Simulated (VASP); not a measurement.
# Ba (Im-3m) in VASP: notebook, part 3 of 3

VASP 6.6.1. The steps go on from the part before.

## 6. Single point, RPBE+D3(BJ), non-collinear spin, typed start (64.25 Å³/atom)

This run uses another cell than the first one, of 64.25 Å³/atom.

The input, INCAR:

```
SYSTEM = Ba
PREC     = Accurate       ! precision mode
ENCUT    = 520            ! plane-wave cutoff, eV
EDIFF    = 1E-6           ! SCF threshold, eV
ISMEAR   = -1             ! smearing method
SIGMA    = 0.1            ! smearing width, eV
LREAL    = .FALSE.        ! projectors in reciprocal space
LASPH    = .TRUE.         ! aspherical terms in the spheres
NELM     = 150            ! most SCF steps
ALGO     = Normal         ! electronic algorithm
ISIF     = 2              ! what is computed and relaxed
LWAVE    = .FALSE.        ! write WAVECAR
LCHARG   = .FALSE.        ! write CHGCAR
LNONCOLLINEAR= .TRUE.         ! non-collinear magnetism
MAGMOM   = 0.354 0.354 0  ! initial moments
LORBIT   = 11             ! projections on sites
GGA      = RP             ! functional
IVDW     = 12             ! dispersion correction
NBANDS   = 21             ! bands
```

The input, KPOINTS:

```
Automatic mesh
0
G
  6 6 6
  0 0 0
```

The input, POSCAR:

```
Ba
1.0
   -2.5230998215      2.5230998215      2.5230998215
    2.5230998215     -2.5230998215      2.5230998215
    2.5230998215      2.5230998215     -2.5230998215
Ba
1
Direct
    0.0000000000      0.0000000000      0.0000000000
```

Potentials or basis: VASP PAW PBE potentials, release 64 (Ba_sv).

The run is started by

```bash
$ cat potpaw_PBE.64/Ba_sv/POTCAR > POTCAR
$ mpirun -np 1 vasp_ncl > vasp.out
```

OUTCAR:

```text
SYSTEM = Ba
   PREC = Accurate
   ENCUT = 520
   EDIFF = 1E-6
   ISMEAR = -1
   LREAL = .FALSE.
   LASPH = .TRUE.
   NELM = 150
   ISIF = 2
   LNONCOLLINEAR = .TRUE.
   LORBIT = 11
   GGA = RP
   IVDW = 12
 IVDW          = 12

 ion  position               nearest neighbor table
   1  0.000  0.000  0.000-

  LATTYP: Found a body centered cubic cell.
 ALAT       =     5.0461996430

  Lattice vectors:

 A1 = (  -2.5230998215,   2.5230998215,   2.5230998215)
 A2 = (   2.5230998215,  -2.5230998215,   2.5230998215)
 A3 = (   2.5230998215,   2.5230998215,  -2.5230998215)

Analysis of symmetry for initial positions (statically):
=====================================================================
 Subroutine PRICEL returns:
 Original cell was already a primitive cell.

 Routine SETGRP: Setting up the symmetry group for a
 body centered cubic supercell.

 Subroutine GETGRP returns: Found 48 space group operations
 (whereof 48 operations were pure point group operations)
 out of a pool of 48 trial point group operations.

The static configuration has the point symmetry O_h .

Analysis of symmetry for dynamics (positions and initial velocities):
=====================================================================
 Subroutine PRICEL returns:
 Original cell was already a primitive cell.

 Routine SETGRP: Setting up the symmetry group for a
 body centered cubic supercell.

 Subroutine GETGRP returns: Found 48 space group operations
 (whereof 48 operations were pure point group operations)
 out of a pool of 48 trial point group operations.

The dynamic configuration has the point symmetry O_h .

Analysis of structural, dynamic, and magnetic symmetry:
=====================================================================
 Subroutine PRICEL returns:
 Original cell was already a primitive cell.

 Routine SETGRP: Setting up the symmetry group for a
 body centered cubic supercell.

[... 137 lines left out ...]
   NGX = 17   NGY = 17   NGZ = 17

 number of electron      10.0000001 magnetization      -0.0027661     -0.0027661     -0.0000000

 number of electron      10.0000001 magnetization      -0.0015480     -0.0015480      0.0000000

 number of electron      10.0000001 magnetization       0.0000097      0.0000097     -0.0000000

 number of electron      10.0000001 magnetization       0.0000101      0.0000101      0.0000000

 Free energy of the ion-electron system (eV)
  ---------------------------------------------------
  ext. energy  EPLUGINS =         0.00000000
  ---------------------------------------------------
  free energy    TOTEN  =        -1.69882329 eV

  energy without entropy =       -1.64934286  energy(sigma->0) =       -1.67408308

 E-fermi :   1.7205     XC(G=0):  -7.2343

 val. band max:        1.6058495138   @ k =  -0.3333   0.5000   0.1667
 cond. band min:       1.7449848543   @ k =  -0.3333   0.3333   0.3333
 fundamental gap:      0.1391353405
 Fermi energy:         1.7205140027

 k-point     1 :       0.0000    0.0000    0.0000
  band No.  band energies     occupation
      1     -27.2617      1.00000
      2     -27.2617      1.00000
      3     -12.2363      1.00000
      4     -12.2363      1.00000
      5     -12.2363      1.00000
      6     -12.2363      1.00000
[... 565 lines left out ...]
     20       6.6116      0.00000
     21       7.6588      0.00000

 [... further k-points ...]

------------------------ aborting loop because EDIFF is reached ----------------------------------------

 Edisp (eV)   -1.23342

 E8    (eV) :    -0.9453

  FORCE on cell =-STRESS in cart. coord.  units (eV):
  Direction    XX          YY          ZZ          XY          YZ          ZX
  --------------------------------------------------------------------------------------
  -------------------------------------------------------------------------------------
  Total      -2.19207    -2.19207    -2.19207    -0.00000    -0.00000     0.00000
  in kB     -54.66398   -54.66398   -54.66396    -0.00003    -0.00002     0.00002
  external pressure =      -54.66 kB  Pullay stress =        0.00 kB

 VOLUME and BASIS-vectors are now :
 -----------------------------------------------------------------------------
  energy-cutoff  :      520.00
  volume of cell :       64.25
      direct lattice vectors                 reciprocal lattice vectors
    -2.523099821  2.523099821  2.523099821     0.000000000  0.198168933  0.198168933
     2.523099821 -2.523099821  2.523099821     0.198168933  0.000000000  0.198168933
     2.523099821  2.523099821 -2.523099821     0.198168933  0.198168933  0.000000000

 POSITION                                       TOTAL-FORCE (eV/Angst)
 -----------------------------------------------------------------------------------
      0.00000      0.00000      0.00000        -0.000000     -0.000000      0.000000
 -----------------------------------------------------------------------------------
    total drift:                               -0.000000      0.000000      0.000000

  FREE ENERGIE OF THE ION-ELECTRON SYSTEM (eV)
  ---------------------------------------------------
  free  energy   TOTEN  =        -2.9322433820 eV

  energy  without entropy=       -2.8827629566  energy(sigma->0) =       -2.90750317

 total charge

# of ion       s       p       d       tot
------------------------------------------
    1        2.066   5.569   0.267   7.902

 magnetization (x)

# of ion       s       p       d       tot
------------------------------------------
    1       -0.000   0.000  -0.000  -0.000

 magnetization (y)

# of ion       s       p       d       tot
------------------------------------------
    1       -0.000   0.000  -0.000  -0.000

 magnetization (z)

# of ion       s       p       d       tot
------------------------------------------
    1        0.000   0.000  -0.000  -0.000
```

OSZICAR:

```text
N       E                     dE             d eps       ncg     rms          rms(c)
DAV:   1     0.659863102222E+02    0.65986E+02   -0.39528E+03  2856   0.782E+02
DAV:   2     0.322235056210E+01   -0.62764E+02   -0.60686E+02  3867   0.160E+02
DAV:   3    -0.142693463554E+01   -0.46493E+01   -0.46176E+01  3734   0.435E+01
DAV:   4    -0.166128532407E+01   -0.23435E+00   -0.23405E+00  4316   0.738E+00
DAV:   5    -0.166312750566E+01   -0.18422E-02   -0.18420E-02  3709   0.698E-01    0.201E+00
DAV:   6    -0.169268816879E+01   -0.29561E-01   -0.14987E-02  3484   0.938E-01    0.100E+00
DAV:   7    -0.169589291756E+01   -0.32047E-02   -0.14859E-02  3261   0.930E-01    0.463E-01
DAV:   8    -0.169851575280E+01   -0.26228E-02   -0.65044E-03  3379   0.673E-01    0.793E-02
DAV:   9    -0.169871661542E+01   -0.20086E-03   -0.26955E-04  3488   0.126E-01    0.420E-02
DAV:  10    -0.169878908217E+01   -0.72467E-04   -0.46379E-05  3657   0.545E-02    0.222E-02
DAV:  11    -0.169882212083E+01   -0.33039E-04   -0.40130E-05  3448   0.504E-02    0.531E-03
DAV:  12    -0.169882321918E+01   -0.10984E-05   -0.30384E-06  3905   0.129E-02    0.245E-03
DAV:  13    -0.169882328878E+01   -0.69599E-07   -0.30789E-07  2152   0.399E-03
   1 F= -.29322434E+01 E0= -.29075032E+01  d E =-.494804E-01  mag=    -0.0000    -0.0000    -0.0000
```

Run time: 1.8 min. Hardware: 1 thread of AMD EPYC 9R45 (Zen 5), shared host; peak memory 0.42 GiB.

What came out:

```yaml
Free_energy: -2.9322 eV
Pressure: -5.5 GPa
Band_gap_on_the_k_mesh: zero (bands 10 and 11 overlap by 0.66 eV)
Net_moment: 0.00 μB per cell
Valence_electrons_inside_the_program's_atomic_spheres: Ba 7.90
Dispersion_energy_per_atom: -1.233 eV
```

Moments on the atoms (μB; x, y, z):
```
Ba  0.00 0.00 0.00
```

Caveat: the cell stands under tension; the dispersion term is far too large for a dense solid, which distorts pressure and volume; the PAW data sets were made with another functional, which shifts forces and pressure a little; spin-orbit coupling is left out, which moves the levels of the heavy elements.

## 7. The runs side by side

| cell | gap on the mesh (eV) | pressure (GPa) | moment (μB) |
| --- | --- | --- | --- |
| a = 4.253 Å, angles 109.5°, 1 atom | none | -5.9 | 0.00 |
| a = 4.283 Å, angles 109.5°, 1 atom | none | -5.8 | 0.00 |
| a = 4.312 Å, angles 109.5°, 1 atom | none | -5.7 | 0.00 |
| a = 4.341 Å, angles 109.5°, 1 atom | none | -5.6 | 0.00 |
| a = 4.370 Å, angles 109.5°, 1 atom | none | -5.5 | 0.00 |

Alike in all rows: task single point; level RPBE+D3(BJ); potentials or basis VASP PAW PBE potentials, release 64 (Ba_sv); spin non-collinear, typed start; k mesh 6 × 6 × 6; cutoff (eV) 520; smearing fermi-dirac 0.1 eV.

Caveats: the cell stands under tension; the dispersion term is far too large for a dense solid, which distorts pressure and volume; the PAW data sets were made with another functional, which shifts forces and pressure a little; spin-orbit coupling is left out, which moves the levels of the heavy elements.

Total energies depend on the potentials used, so only differences within one code and one set of settings carry meaning.

The gap in the log of VASP goes by the Fermi energy; the results here count the filled bands.